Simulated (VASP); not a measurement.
# SiAsPb (P4/nmm) in VASP: a series of runs

SiAsPb is run at these levels: PBE; tasks: single point.

Program: VASP 6.6.1. These are calculated values, not measurements. Logs are shortened: lines on timing, memory, paths and dates and some standing lists are left out, and cuts for length are marked.

### 1 The cell of the first run

It takes space group P4/nmm (No. 129, tetragonal). The conventional cell has a = 3.608 Å, b = 3.608 Å, c = 10.782 Å, α = 90.00°, β = 90.00°, γ = 90.00°. Si (site symmetry -4m2) has 4 Si at 2.55 Å and 4 Pb at 3.14 Å within 3.4 Å. As (site symmetry 4mm) has 8 As at 2.71 to 3.61 Å and 5 Pb at 3.28 to 3.49 Å within 3.7 Å. Within 4.1 Å of Pb (site symmetry 4mm) lie 4 Si at 3.14 Å and 5 As at 3.28 to 3.49 Å and 4 Pb at 3.61 Å.

### 2 Single point, PBE

File INCAR:

```
PREC     = Accurate       # precision mode
ENCUT    = 520            # plane-wave cutoff, eV
EDIFF    = 1E-7           # SCF threshold, eV
ISMEAR   = -1             # smearing method
SIGMA    = 0.1            # smearing width, eV
LREAL    = False          # projectors in reciprocal space
LASPH    = True           # aspherical terms in the spheres
NELM     = 80             # most SCF steps
ALGO     = Normal         # electronic algorithm
ISIF     = 2              # what is computed and relaxed
LWAVE    = False          # write WAVECAR
LCHARG   = False          # write CHGCAR
GGA      = PE             # functional
NBANDS   = 32             # bands
```

File KPOINTS:

```
Automatic mesh
0
Gamma
  5 5 2
```

File POSCAR:

```
SiAsPb
1.0
    3.6076287111      0.0000000000      0.0000000000
    0.0000000000      3.6076287111      0.0000000000
    0.0000000000      0.0000000000     10.7824798745
Si As Pb
2 2 2
Direct
    0.0000000000      0.0000000000      0.0000000000
    0.5000000000      0.5000000000      0.0000000000
    0.5000000000      0.0000000000      0.5418090507
    0.0000000000      0.5000000000      0.4581909493
    0.5000000000      0.0000000000      0.2378813915
    0.0000000000      0.5000000000      0.7621186085
```

Potentials or basis: VASP PAW PBE potentials, release 64 (Si, As, Pb_d).

Started as:

```sh
$ cat potpaw_PBE.64/Si/POTCAR potpaw_PBE.64/As/POTCAR potpaw_PBE.64/Pb_d/POTCAR > POTCAR
$ mpirun -np 1 vasp_std > vasp.out
```

OUTCAR:

```text
PREC = Accurate
   ENCUT = 520
   EDIFF = 1E-7
   ISMEAR = -1
   LREAL = False
   LASPH = True
   NELM = 80
   ISIF = 2
   GGA = PE

 ion  position               nearest neighbor table
   1  0.000  0.000  0.000-   2 2.55   2 2.55   2 2.55   2 2.55   6 3.14   6 3.14   5 3.14   5 3.14

   2  0.500  0.500  0.000-   1 2.55   1 2.55   1 2.55   1 2.55   5 3.14   6 3.14   6 3.14   5 3.14

   3  0.500  0.000  0.542-   4 2.71   4 2.71   4 2.71   4 2.71   5 3.28   6 3.49   6 3.49   6 3.49
                             6 3.49
   4  0.000  0.500  0.458-   3 2.71   3 2.71   3 2.71   3 2.71   6 3.28   5 3.49   5 3.49   5 3.49
                             5 3.49
   5  0.500  0.000  0.238-   1 3.14   2 3.14   2 3.14   1 3.14   3 3.28   4 3.49   4 3.49   4 3.49
                             4 3.49
   6  0.000  0.500  0.762-   1 3.14   2 3.14   1 3.14   2 3.14   4 3.28   3 3.49   3 3.49   3 3.49
                             3 3.49

  LATTYP: Found a simple tetragonal cell.
 ALAT       =     3.6076287111
 C/A-ratio  =     2.9887997735

  Lattice vectors:

 A1 = (   3.6076287111,   0.0000000000,   0.0000000000)
 A2 = (   0.0000000000,   3.6076287111,   0.0000000000)
 A3 = (   0.0000000000,   0.0000000000,  10.7824798745)

Analysis of symmetry for initial positions (statically):
=====================================================================
 Subroutine PRICEL returns:
 Original cell was already a primitive cell.

 Routine SETGRP: Setting up the symmetry group for a
 simple tetragonal supercell.

 Subroutine GETGRP returns: Found 16 space group operations
 (whereof  8 operations were pure point group operations)
 out of a pool of 16 trial point group operations.

The static configuration has the point symmetry D_2d.
 The point group associated with its full space group is D_4h.

Analysis of symmetry for dynamics (positions and initial velocities):
=====================================================================
 Subroutine PRICEL returns:
 Original cell was already a primitive cell.

 Routine SETGRP: Setting up the symmetry group for a
 simple tetragonal supercell.

 Subroutine GETGRP returns: Found 16 space group operations
 (whereof  8 operations were pure point group operations)
 out of a pool of 16 trial point group operations.

The dynamic configuration has the point symmetry D_2d.
 The point group associated with its full space group is D_4h.

 Subroutine INISYM returns: Found 16 space group operations
 (whereof  8 operations are pure point group operations),
 and found     1 'primitive' translations

----------------------------------------------------------------------------------------

                                     Primitive cell

  volume of cell :     140.3338

  direct lattice vectors                    reciprocal lattice vectors
     3.607628711  0.000000000  0.000000000     0.277190387  0.000000000  0.000000000
     0.000000000  3.607628711  0.000000000     0.000000000  0.277190387  0.000000000
     0.000000000  0.000000000 10.782479874     0.000000000  0.000000000  0.092743043

  length of vectors
     3.607628711  3.607628711 10.782479874     0.277190387  0.277190387  0.092743043

  position of ions in fractional coordinates (direct lattice)
     0.000000000  0.000000000  0.000000000
     0.500000000  0.500000000  0.000000000
     0.500000000  0.000000000  0.541809051
     0.000000000  0.500000000  0.458190949
     0.500000000  0.000000000  0.237881391
     0.000000000  0.500000000  0.762118609

  ion indices of the primitive-cell ions
   primitive index   ion index
                 1           1
                 2           2
                 3           3
                 4           4
                 5           5
                 6           6

----------------------------------------------------------------------------------------

 KPOINTS: Automatic mesh

Automatic generation of k-mesh.
 Grid dimensions read from file:
 generate k-points for:    5    5    2

 Generating k-lattice:

  Cartesian coordinates                     Fractional coordinates (reciprocal lattice)
     0.055438077  0.000000000  0.000000000     0.200000000  0.000000000  0.000000000
     0.000000000  0.055438077  0.000000000     0.000000000  0.200000000  0.000000000
     0.000000000  0.000000000  0.046371522     0.000000000  0.000000000  0.500000000

  Length of vectors
     0.055438077  0.055438077  0.046371522

  Shift w.r.t. Gamma in fractional coordinates (k-lattice)
     0.000000000  0.000000000  0.000000000

 Subroutine IBZKPT returns following result:
 ===========================================

 Found     12 irreducible k-points:

 Following reciprocal coordinates:
            Coordinates               Weight
  0.000000  0.000000  0.000000      1.000000
  0.200000  0.000000  0.000000      4.000000
  0.400000  0.000000  0.000000      4.000000
  0.200000  0.200000  0.000000      4.000000
  0.400000  0.200000  0.000000      8.000000
  0.400000  0.400000  0.000000      4.000000
  0.000000  0.000000  0.500000      1.000000
  0.200000  0.000000  0.500000      4.000000
  0.400000  0.000000  0.500000      4.000000
  0.200000  0.200000  0.500000      4.000000
  0.400000  0.200000  0.500000      8.000000
  0.400000  0.400000  0.500000      4.000000
   k-points           NKPTS =     12   k-points in BZ     NKDIM =     12   number of bands    NBANDS=     32
   number of dos      NEDOS =    301   number of ions     NIONS =      6
   total plane-waves  NPLWV =  62720
   dimension x,y,z NGX =    28 NGY =   28 NGZ =   80
   dimension x,y,z NGXF=    56 NGYF=   56 NGZF=  160
   ions per type =               2   2   2
   NGX,Y,Z   is equivalent  to a cutoff of  12.90, 12.90, 12.33 a.u.
   NGXF,Y,Z  is equivalent  to a cutoff of  25.81, 25.81, 24.67 a.u.
 SYSTEM =  unknown system
   PREC   = accura    normal or accurate (medium, high low for compatibility)
   ISTART =      0    job   : 0-new  1-cont  2-samecut
   ICHARG =      2    charge: 1-file 2-atom 10-const
   ISPIN  =      1    spin polarized calculation?
   LNONCOLLINEAR =      F non collinear calculations
   LSORBIT =      F    spin-orbit coupling
   LASPH  =      T    aspherical Exc in radial PAW
   ENCUT  =  520.0 eV  38.22 Ry    6.18 a.u.   6.71  6.71 20.05*2*pi/ulx,y,z
   NELM   =     80;   NELMIN=  2; NELMDL= -5     # of ELM steps
   EDIFF  = 0.1E-06   stopping-criterion for ELM
   LREAL  =      F    real-space projection
   EDIFFG = 0.1E-05   stopping-criterion for IOM
   NSW    =      0    number of steps for IOM
   IBRION =     -1    ionic relax: 0-MD 1-quasi-New 2-CG
   NFREE  =      0    steps in history (QN), initial steepest desc. (CG)
   ISIF   =      2    stress and relaxation
   ISYM   =      2    0-nonsym 1-usesym 2-fastsym
   POTIM  = 0.5000    time-step for ionic-motion
   TEBEG  =    0.0;   TEEND  =   0.0 temperature during run
   PSTRESS=    0.0 pullay stress
   NELECT =      46.0000    total number of electrons
   NUPDOWN=      -1.0000    fix difference up-down
   EMIN   =  10.00;   EMAX   =-10.00  energy-range for DOS
   EFERMI =   0.00;   METHOD = LEGACY
   ISMEAR =    -1;   SIGMA  =   0.10  broadening in eV -4-tet -1-fermi 0-gaus
   EFERMI_NEDOS =   21; number of points for ismear=-14 and -15
   IALGO  =     38    algorithm
   IMIX   =      4    mixing-type and parameters
     AMIX     =   0.40;   BMIX     =  1.00
     AMIX_MAG =   1.60;   BMIX_MAG =  1.00
  volume/ion in A,a.u.               =      23.39       157.84
  Fermi-wavevector in a.u.,A,eV,Ry     =   1.128773  2.133072 17.335575  1.274129
  Thomas-Fermi vector in A             =   2.265464
   LORBIT       =      0    0 simple, 1 ext, 2 COOP (PROOUT), +10 PAW based schemes
   GGA     = PE    functional components
   LHFCALC =     F    Hartree Fock is set to
   AEXX    =    0.0000 exact exchange contribution
   IVDW    =     0    specifies the selected vdW correction
   LEPSILON=     F    determine dielectric tensor
   LRPA    =     F    only Hartree local field effects (RPA)
 non-spin polarized calculation
  energy-cutoff  :      520.00
  volume of cell :      140.33
 maximum number of plane-waves:      3796
 NGX is ok and might be reduce to    28

 number of electron      45.9999994 magnetization

 Free energy of the ion-electron system (eV)
  ---------------------------------------------------
  ext. energy  EPLUGINS =         0.00000000
  ---------------------------------------------------
  free energy    TOTEN  =       -25.92148353 eV

  energy without entropy =      -25.83261612  energy(sigma->0) =      -25.87704983

 E-fermi :   6.5673     XC(G=0): -10.0924

 val. band max:        6.5636372097   @ k =   0.4000   0.4000   0.5000
 cond. band min:       6.6518799500   @ k =   0.2000   0.2000   0.5000
 fundamental gap:      0.0882427402
 Fermi energy:         6.5673261962

 k-point     1 :       0.0000    0.0000    0.0000
  band No.  band energies     occupation
      1     -10.6733      2.00000
      2     -10.6727      2.00000
      3     -10.5904      2.00000
      4     -10.5745      2.00000
      5     -10.4811      2.00000
      6     -10.4811      2.00000
[... 24 lines left out ...]
     31      11.0814      0.00000
     32      11.5438      0.00000

 k-point     2 :       0.2000    0.0000    0.0000
  band No.  band energies     occupation
      1     -10.6351      2.00000
      2     -10.6344      2.00000
      3     -10.5582      2.00000
      4     -10.5465      2.00000
      5     -10.5101      2.00000
      6     -10.5100      2.00000
[... 24 lines left out ...]
     31      11.2688      0.00000
     32      11.4411      0.00000
[... 313 lines left out ...]
     31      11.5116      0.00000
     32      11.9154      0.00000

 k-point    12 :       0.4000    0.4000    0.5000
  band No.  band energies     occupation
      1     -10.5675      2.00000
      2     -10.5675      2.00000
      3     -10.5472      2.00000
      4     -10.5454      2.00000
      5     -10.5435      2.00000
      6     -10.5418      2.00000
[... 24 lines left out ...]
     31      10.1138      0.00000
     32      10.8989      0.00000

------------------------ aborting loop because EDIFF is reached ----------------------------------------

  FORCE on cell =-STRESS in cart. coord.  units (eV):
  Direction    XX          YY          ZZ          XY          YZ          ZX
  --------------------------------------------------------------------------------------
  -------------------------------------------------------------------------------------
  Total       -0.0224297     -0.0224297     -0.0155357      0.0000000      0.0000000      0.0000000
  in kB       -0.2560775     -0.2560775     -0.1773693      0.0000000      0.0000000      0.0000000
  external PRESSURE =      -0.2298414 kB  Pullay stress =       0.0000000 kB

 VOLUME and BASIS-vectors are now :
 -----------------------------------------------------------------------------
  energy-cutoff  :      520.00
  volume of cell :      140.33
      direct lattice vectors                 reciprocal lattice vectors
     3.607628711  0.000000000  0.000000000     0.277190387  0.000000000  0.000000000
     0.000000000  3.607628711  0.000000000     0.000000000  0.277190387  0.000000000
     0.000000000  0.000000000 10.782479874     0.000000000  0.000000000  0.092743043

 POSITION                                       TOTAL-FORCE (eV/Angst)
 -----------------------------------------------------------------------------------
      0.00000      0.00000      0.00000         0.000000     -0.000000      0.000000
      1.80381      1.80381      0.00000        -0.000000      0.000000      0.000000
      1.80381      0.00000      5.84205         0.000000      0.000000      0.011051
      0.00000      1.80381      4.94043         0.000000     -0.000000     -0.011051
      1.80381      0.00000      2.56495        -0.000000      0.000000      0.004245
      0.00000      1.80381      8.21753         0.000000     -0.000000     -0.004245
 -----------------------------------------------------------------------------------
    total drift:                                0.000000      0.000000      0.000000

  FREE ENERGIE OF THE ION-ELECTRON SYSTEM (eV)
  ---------------------------------------------------
  free  energy   TOTEN  =       -25.9214835331 eV

  energy  without entropy=      -25.8326161187  energy(sigma->0) =      -25.87704983
```

Wall time 34 s (1 thread of AMD EPYC 9R45 (Zen 5), shared host); peak memory 0.22 GiB.

What came out:

```
Free energy            : -25.9215 eV
Pressure               : 0.0 GPa
Largest force          : 0.011 eV/Å
Band gap on the k mesh : zero (bands 23 and 24 overlap by 2.48 eV)
```

Forces on the atoms (eV/Å):
```
Si   0.000  0.000  0.000
Si   0.000  0.000  0.000
As   0.000  0.000  0.011
As   0.000  0.000 -0.011
Pb   0.000  0.000  0.004
Pb   0.000  0.000 -0.004
```

Caveat: spin-orbit coupling is left out, which moves the levels of the heavy elements.

### 3 Single point, PBE

File INCAR:

```
SYSTEM = SiAsPb
ALGO = Normal
EDIFF = 1E-6
ENCUT = 520
GGA = PE
ISIF = 2
ISMEAR = -1
LASPH = .TRUE.
LCHARG = .TRUE.
LELF = .TRUE.
LREAL = .FALSE.
LVHAR = .TRUE.
LWAVE = .FALSE.
NBANDS = 32
NELM = 80
PREC = Accurate
SIGMA = 0.1
```

File KPOINTS:

```
k-points
0
G
  5 5 2
  0 0 0
```

File POSCAR:

```
SiAsPb
1.0
    3.6076293556      0.0000000000      0.0000000000
    0.0000000000      3.6076293556      0.0000000000
    0.0000000000      0.0000000000     10.7824767301
Si As Pb
2 2 2
Direct
    0.0000000000      0.0000000000      0.0000000000
    0.5000000000      0.5000000000      0.0000000000
    0.5000000000      0.0000000000      0.5418089907
    0.0000000000      0.5000000000      0.4581910093
    0.5000000000      0.0000000000      0.2378811405
    0.0000000000      0.5000000000      0.7621188595
```

Potentials or basis: VASP PAW PBE potentials, release 64 (Si, As, Pb_d).

Started as:

```sh
$ cat potpaw_PBE.64/Si/POTCAR potpaw_PBE.64/As/POTCAR potpaw_PBE.64/Pb_d/POTCAR > POTCAR
$ mpirun -np 1 vasp_std > vasp.out
```

Run time: 30 s. Hardware: 1 thread of AMD EPYC 9R45 (Zen 5), shared host; peak memory 0.23 GiB.

Results (log left out):

```yaml
Free_energy: -25.9215 eV
Pressure: 0.0 GPa
Largest_force: 0.011 eV/Å
Band_gap_on_the_k_mesh: zero (bands 23 and 24 overlap by 2.48 eV)
```

Forces in eV/Å, atoms in the order of the input:
```
Si   0.000  0.000  0.000
Si   0.000  0.000  0.000
As   0.000  0.000  0.011
As   0.000  0.000 -0.011
Pb   0.000  0.000  0.004
Pb   0.000  0.000 -0.004
```

Levels at points of the mesh, in eV from the Fermi level:
| k point | band 20 | band 21 | band 22 | band 23 | band 24 | band 25 |
| --- | --- | --- | --- | --- | --- | --- |
| (0.00, 0.00, 0.00) | -1.63 | -0.85 | -0.30 | -0.18 | 1.87 | 2.39 |
| (0.00, 0.00, 0.50) | -1.66 | -1.66 | -0.85 | 0.48 | 2.29 | 3.14 |

Caveat: spin-orbit coupling is left out, which moves the levels of the heavy elements.

The gap in the log of VASP goes by the Fermi energy; the results here count the filled bands.